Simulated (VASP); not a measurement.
# Zn (Fmmm) in VASP: notebook

The runs below take Zn through single point, with PBEsol.

Program: VASP 6.6.1. These are calculated values, not measurements. Logs are shortened: lines on timing, memory, paths and dates and some standing lists are left out, and cuts for length are marked.

## 1. The cell of the first run

It takes space group Fmmm (No. 69, orthorhombic). The conventional cell has a = 3.138 Å, b = 4.394 Å, c = 4.482 Å, α = 90.00°, β = 90.00°, γ = 90.00°. Zn (site symmetry mmm) has 14 Zn at 2.70 to 3.14 Å within 3.6 Å.

## 2. Single point, PBEsol

File INCAR:

```
PREC     = Accurate       # precision mode
ENCUT    = 500            # plane-wave cutoff, eV
EDIFF    = 1E-6           # SCF threshold, eV
ISMEAR   = 1              # smearing method
SIGMA    = 0.15           # smearing width, eV
LREAL    = False          # projectors in reciprocal space
LASPH    = True           # aspherical terms in the spheres
NELM     = 120            # most SCF steps
ALGO     = Normal         # electronic algorithm
ISIF     = 2              # what is computed and relaxed
LWAVE    = False          # write WAVECAR
LCHARG   = True           # write CHGCAR
GGA      = PS             # functional
LELF     = True           # ELF
LVHAR    = True         
NBANDS   = 12             # bands
GGA_COMPAT= False
```

File KPOINTS:

```
regular mesh
0
Gamma
  15 15 15
```

File POSCAR:

```
Zn
1.0
   -1.5533466300      1.5533466300      1.5690370000
    1.5533466300     -1.5533466300      1.5690370000
    1.5847273700      1.5847273700     -1.5690370000
Zn
1
Direct
    0.0000000000      0.0000000000      0.0000000000
```

Potentials or basis: VASP PAW PBE potentials, release 64 (Zn).

On the command line:

```
> cat potpaw_PBE.64/Zn/POTCAR > POTCAR
> mpirun -np 1 vasp_std > vasp.out
```

OUTCAR:

```text
PREC = Accurate
   ENCUT = 500
   EDIFF = 1E-6
   ISMEAR = 1
   LREAL = False
   LASPH = True
   NELM = 120
   ISIF = 2
   GGA = PS

 ion  position               nearest neighbor table
   1  0.000  0.000  0.000-

  LATTYP: Found a face centered orthorhombic cell.
 ALAT       =     3.1380740000
 B/A-ratio  =     1.4000714267
 C/A-ratio  =     1.4283556980

  Lattice vectors:

 A1 = (   3.1380740000,   0.0313807400,   0.0000000000)
 A2 = (   1.5847273700,   1.5847273700,   1.5690370000)
 A3 = (   1.5533466300,  -1.5533466300,   1.5690370000)

Analysis of symmetry for initial positions (statically):
=====================================================================
 Subroutine PRICEL returns:
 Original cell was already a primitive cell.

 Routine SETGRP: Setting up the symmetry group for a
 face centered orthorhombic supercell.

 Subroutine GETGRP returns: Found  8 space group operations
 (whereof  8 operations were pure point group operations)
 out of a pool of  8 trial point group operations.

The static configuration has the point symmetry D_2h.

Analysis of symmetry for dynamics (positions and initial velocities):
=====================================================================
 Subroutine PRICEL returns:
 Original cell was already a primitive cell.

 Routine SETGRP: Setting up the symmetry group for a
 face centered orthorhombic supercell.

 Subroutine GETGRP returns: Found  8 space group operations
 (whereof  8 operations were pure point group operations)
 out of a pool of  8 trial point group operations.

The dynamic configuration has the point symmetry D_2h.

 Subroutine INISYM returns: Found  8 space group operations
 (whereof  8 operations are pure point group operations),
 and found     1 'primitive' translations

----------------------------------------------------------------------------------------

                                     Primitive cell

  volume of cell :      15.4496

  direct lattice vectors                    reciprocal lattice vectors
    -1.553346630  1.553346630  1.569037000    -0.003186987  0.318698670  0.318666800
     1.553346630 -1.553346630  1.569037000     0.318698670 -0.003186987  0.318666800
     1.584727370  1.584727370 -1.569037000     0.315511683  0.315511683  0.000000000

  length of vectors
     2.699564523  2.699564523  2.735799478     0.450696715  0.450696715  0.446200902

  position of ions in fractional coordinates (direct lattice)
[... 83 lines left out ...]
   ISIF   =      2    stress and relaxation
   ISYM   =      2    0-nonsym 1-usesym 2-fastsym
   POTIM  = 0.5000    time-step for ionic-motion
   TEBEG  =    0.0;   TEEND  =   0.0 temperature during run
   PSTRESS=    0.0 pullay stress
   NELECT =      12.0000    total number of electrons
   NUPDOWN=      -1.0000    fix difference up-down
   EMIN   =  10.00;   EMAX   =-10.00  energy-range for DOS
   EFERMI =   0.00;   METHOD = LEGACY
   ISMEAR =     1;   SIGMA  =   0.15  broadening in eV -4-tet -1-fermi 0-gaus
   EFERMI_NEDOS =   21; number of points for ismear=-14 and -15
   IALGO  =     38    algorithm
   IMIX   =      4    mixing-type and parameters
     AMIX     =   0.40;   BMIX     =  1.00
     AMIX_MAG =   1.60;   BMIX_MAG =  1.00
  volume/ion in A,a.u.               =      15.45       104.26
  Fermi-wavevector in a.u.,A,eV,Ry     =   1.504862  2.843776 30.811866  2.264608
  Thomas-Fermi vector in A             =   2.615786
   LORBIT       =      0    0 simple, 1 ext, 2 COOP (PROOUT), +10 PAW based schemes
   GGA     = PS    functional components
   LHFCALC =     F    Hartree Fock is set to
   AEXX    =    0.0000 exact exchange contribution
   IVDW    =     0    specifies the selected vdW correction
   LEPSILON=     F    determine dielectric tensor
   LRPA    =     F    only Hartree local field effects (RPA)
 non-spin polarized calculation
 Methfessel and Paxton  Order N= 1 SIGMA  =   0.15
  energy-cutoff  :      500.00
  volume of cell :       15.45
 maximum number of plane-waves:       404
   NGX =  9   NGY =  9   NGZ =  9

 number of electron      12.0000020 magnetization

 Free energy of the ion-electron system (eV)
  ---------------------------------------------------
  ext. energy  EPLUGINS =         0.00000000
  ---------------------------------------------------
  free energy    TOTEN  =        -1.47413837 eV

  energy without entropy =       -1.47410448  energy(sigma->0) =       -1.47412707

 E-fermi :   2.9193     XC(G=0): -11.6307

 val. band max:        2.9168012113   @ k =  -0.1333  -0.4667   0.1333
 cond. band min:       2.9222215986   @ k =   0.3333   0.1333   0.2667
 fundamental gap:      0.0054203873
 Fermi energy:         2.9192683556

 k-point     1 :       0.0000    0.0000    0.0000
  band No.  band energies     occupation
      1      -7.4356      2.00000
      2      -4.8371      2.00000
      3      -4.8056      2.00000
      4      -4.7719      2.00000
      5      -4.3022      2.00000
      6      -4.3007      2.00000
      7      21.4809      0.00000
      8      21.8492      0.00000
      9      22.0925      0.00000
     10      23.4627      0.00000
     11      23.6420      0.00000
     12      23.9552      0.00000
[... 331 lines left out ...]
 k-point    24 :       0.2000    0.1333   -0.0000
  band No.  band energies     occupation
      1      -5.3967      2.00000
      2      -4.9357      2.00000
      3      -4.7583      2.00000
      4      -4.4053      2.00000
      5      -4.2784      2.00000
      6      -3.8200      2.00000
      7      10.6159      0.00000
      8      12.6385      0.00000
      9      15.8410      0.00000
     10      21.1103      0.00000
     11      22.8737      0.00000
     12      25.5917      0.00000

 [... further k-points ...]

------------------------ aborting loop because EDIFF is reached ----------------------------------------

  FORCE on cell =-STRESS in cart. coord.  units (eV):
  Direction    XX          YY          ZZ          XY          YZ          ZX
  --------------------------------------------------------------------------------------
  -------------------------------------------------------------------------------------
  Total       -0.4651216     -0.4651216     -0.4541501      0.0075754      0.0000000      0.0000000
  in kB      -48.2348574    -48.2348574    -47.0970743      0.7855995      0.0000000      0.0000000
  external PRESSURE =     -47.8555963 kB  Pullay stress =       0.0000000 kB

 VOLUME and BASIS-vectors are now :
 -----------------------------------------------------------------------------
  energy-cutoff  :      500.00
  volume of cell :       15.45
      direct lattice vectors                 reciprocal lattice vectors
    -1.553346630  1.553346630  1.569037000    -0.003186987  0.318698670  0.318666800
     1.553346630 -1.553346630  1.569037000     0.318698670 -0.003186987  0.318666800
     1.584727370  1.584727370 -1.569037000     0.315511683  0.315511683  0.000000000

 POSITION                                       TOTAL-FORCE (eV/Angst)
 -----------------------------------------------------------------------------------
      0.00000      0.00000      0.00000         0.000000     -0.000000      0.000000
 -----------------------------------------------------------------------------------
    total drift:                                0.000000     -0.000000      0.000000

  FREE ENERGIE OF THE ION-ELECTRON SYSTEM (eV)
  ---------------------------------------------------
  free  energy   TOTEN  =        -1.4741383709 eV

  energy  without entropy=       -1.4741044824  energy(sigma->0) =       -1.47412707
```

stdout:

```text
POSCAR found type information on POSCAR Zn
 POSCAR found :  1 types and       1 ions
 scaLAPACK will be used
 -----------------------------------------------------------------------------
|                                                                             |
|                                                                             |
|     You enforced a specific xc type in the INCAR file but a different       |
|     I HOPE YOU KNOW WHAT YOU ARE DOING!                                     |
|                                                                             |
 -----------------------------------------------------------------------------

 LDA part: xc-table for (Slater+PW92), standard interpolation
 POSCAR, INCAR and KPOINTS ok, starting setup
 FFT: planning ... GRIDC
 FFT: planning ... GRID_SOFT
 FFT: planning ... GRID
 WAVECAR not read
 entering main loop
```

It took 52 s on 1 thread of Intel Xeon (Emerald Rapids), shared host; peak memory 0.2 GiB.

What came out:

```yaml
Free_energy: -1.4741 eV
Pressure: -4.8 GPa
Band_gap_on_the_k_mesh: zero (bands 6 and 7 overlap by 4.62 eV)
```

Caveat: the cell stands under tension; the PAW data sets were made with another functional, which shifts forces and pressure a little.

## 3. Single point, PBEsol

File INCAR:

```
  PREC = Accurate
  ENCUT = 500
  EDIFF = 1E-6
  ISMEAR = 1
  SIGMA = 0.15
  LREAL = False
  LASPH = True
  NELM = 120
  ALGO = Normal
  ISIF = 2
  LWAVE = False
  LCHARG = False
  GGA = PS
  NBANDS = 12
  GGA_COMPAT = False
```

KPOINTS is that of step 2.

File POSCAR:

```
Zn
1.0
   -1.5794972467      1.5794972467      1.5690370000
    1.5794972467     -1.5794972467      1.5690370000
    1.5585767533      1.5585767533     -1.5690370000
Zn
1
Direct
    0.0000000000      0.0000000000      0.0000000000
```

Potentials or basis: VASP PAW PBE potentials, release 64 (Zn).

On the command line:

```
> cat potpaw_PBE.64/Zn/POTCAR > POTCAR
> mpirun -np 1 vasp_std > vasp.out
```

OUTCAR:

```text
PREC = Accurate
   ENCUT = 500
   EDIFF = 1E-6
   ISMEAR = 1
   LREAL = False
   LASPH = True
   NELM = 120
   ISIF = 2
   GGA = PS

 ion  position               nearest neighbor table
   1  0.000  0.000  0.000-

  LATTYP: Found a face centered orthorhombic cell.
 ALAT       =     3.1380740000
 B/A-ratio  =     1.4047854719
 C/A-ratio  =     1.4236416528

  Lattice vectors:

 A1 = (  -0.0209204934,   3.1380740000,   0.0000000000)
 A2 = (  -1.5794972467,   1.5794972467,   1.5690370000)
 A3 = (   1.5585767533,   1.5585767533,   1.5690370000)

Analysis of symmetry for initial positions (statically):
=====================================================================
 Subroutine PRICEL returns:
 Original cell was already a primitive cell.

 Routine SETGRP: Setting up the symmetry group for a
 face centered orthorhombic supercell.

 Subroutine GETGRP returns: Found  8 space group operations
 (whereof  8 operations were pure point group operations)
 out of a pool of  8 trial point group operations.

The static configuration has the point symmetry D_2h.

[... 167 lines left out ...]
      1      -7.4355      2.00000
      2      -4.8261      2.00000
      3      -4.8050      2.00000
      4      -4.7827      2.00000
      5      -4.3025      2.00000
      6      -4.3018      2.00000
      7      21.6134      0.00000
      8      21.8466      0.00000
      9      22.0233      0.00000
     10      23.5065      0.00000
     11      23.6393      0.00000
     12      23.8327      0.00000
[... 331 lines left out ...]
 k-point    24 :       0.2000    0.1333    0.0000
  band No.  band energies     occupation
      1      -5.4012      2.00000
      2      -4.9270      2.00000
      3      -4.7448      2.00000
      4      -4.3962      2.00000
      5      -4.2767      2.00000
      6      -3.8182      2.00000
      7      10.4903      0.00000
      8      12.4656      0.00000
      9      16.4849      0.00000
     10      21.3571      0.00000
     11      22.9270      0.00000
     12      24.7799      0.00000

 [... further k-points ...]

------------------------ aborting loop because EDIFF is reached ----------------------------------------

  FORCE on cell =-STRESS in cart. coord.  units (eV):
  Direction    XX          YY          ZZ          XY          YZ          ZX
  --------------------------------------------------------------------------------------
  -------------------------------------------------------------------------------------
  Total       -0.4697861     -0.4697861     -0.4559467     -0.0031097      0.0000000      0.0000000
  in kB      -48.7158762    -48.7158762    -47.2807538     -0.3224668      0.0000000      0.0000000
  external PRESSURE =     -48.2375021 kB  Pullay stress =       0.0000000 kB

 VOLUME and BASIS-vectors are now :
 -----------------------------------------------------------------------------
  energy-cutoff  :      500.00
  volume of cell :       15.45
      direct lattice vectors                 reciprocal lattice vectors
    -1.579497247  1.579497247  1.569037000     0.002124540  0.318680964  0.318666800
     1.579497247 -1.579497247  1.569037000     0.318680964  0.002124540  0.318666800
     1.558576753  1.558576753 -1.569037000     0.320805503  0.320805503  0.000000000

 POSITION                                       TOTAL-FORCE (eV/Angst)
 -----------------------------------------------------------------------------------
      0.00000      0.00000      0.00000        -0.000000     -0.000000     -0.000000
 -----------------------------------------------------------------------------------
    total drift:                                0.000000     -0.000000      0.000000

  FREE ENERGIE OF THE ION-ELECTRON SYSTEM (eV)
  ---------------------------------------------------
  free  energy   TOTEN  =        -1.4740843635 eV

  energy  without entropy=       -1.4742961048  energy(sigma->0) =       -1.47415494
```

OSZICAR:

```text
N       E                     dE             d eps       ncg     rms          rms(c)
DAV:   1     0.409518774968E+02    0.40952E+02   -0.64372E+03 12712   0.153E+03
DAV:   2    -0.372385588404E+00   -0.41324E+02   -0.38749E+02 12808   0.207E+02
DAV:   3    -0.160119196985E+01   -0.12288E+01   -0.12269E+01 14096   0.359E+01
DAV:   4    -0.160400237651E+01   -0.28104E-02   -0.28103E-02 13532   0.168E+00
DAV:   5    -0.160400443480E+01   -0.20583E-05   -0.20582E-05 13800   0.441E-02    0.281E+00
DAV:   6    -0.148356525974E+01    0.12044E+00   -0.65378E-01 13816   0.163E+01    0.212E+00
DAV:   7    -0.147708550369E+01    0.64798E-02   -0.12471E-02 13408   0.219E+00    0.108E+00
DAV:   8    -0.147409044406E+01    0.29951E-02   -0.11426E-03 15868   0.466E-01    0.312E-02
DAV:   9    -0.147408472658E+01    0.57175E-05   -0.97503E-05 18784   0.156E-01    0.237E-02
DAV:  10    -0.147408436355E+01    0.36304E-06   -0.81425E-06 12968   0.486E-02
   1 F= -.14740844E+01 E0= -.14741549E+01  d E =0.211741E-03
```

stdout:

```text
POSCAR found type information on POSCAR Zn
 POSCAR found :  1 types and       1 ions
 scaLAPACK will be used
 -----------------------------------------------------------------------------
|                                                                             |
|                                                                             |
|     You enforced a specific xc type in the INCAR file but a different       |
|     I HOPE YOU KNOW WHAT YOU ARE DOING!                                     |
|                                                                             |
 -----------------------------------------------------------------------------

 LDA part: xc-table for (Slater+PW92), standard interpolation
 POSCAR, INCAR and KPOINTS ok, starting setup
 FFT: planning ... GRIDC
 FFT: planning ... GRID_SOFT
 FFT: planning ... GRID
 WAVECAR not read
 entering main loop
```

Wall time 52 s (1 thread of Intel Xeon (Emerald Rapids), shared host); peak memory 0.19 GiB.

Results:

| Item | Value |
| --- | --- |
| Free energy | -1.4741 eV |
| Pressure | -4.8 GPa |
| Band gap on the k mesh | zero (bands 6 and 7 overlap by 4.54 eV) |

Stress tensor (GPa, compression positive):
```
-4.87 -0.03  0.00
-0.03 -4.87  0.00
 0.00  0.00 -4.73
```

Levels at points of the mesh, in eV from the Fermi level:
| k point | band 3 | band 4 | band 5 | band 6 | band 7 | band 8 | band 9 | band 10 |
| --- | --- | --- | --- | --- | --- | --- | --- | --- |
| (0.00, 0.00, 0.00) | -7.72 | -7.69 | -7.21 | -7.21 | 18.70 | 18.94 | 19.11 | 20.60 |

Caveat: the cell stands under tension; the PAW data sets were made with another functional, which shifts forces and pressure a little.
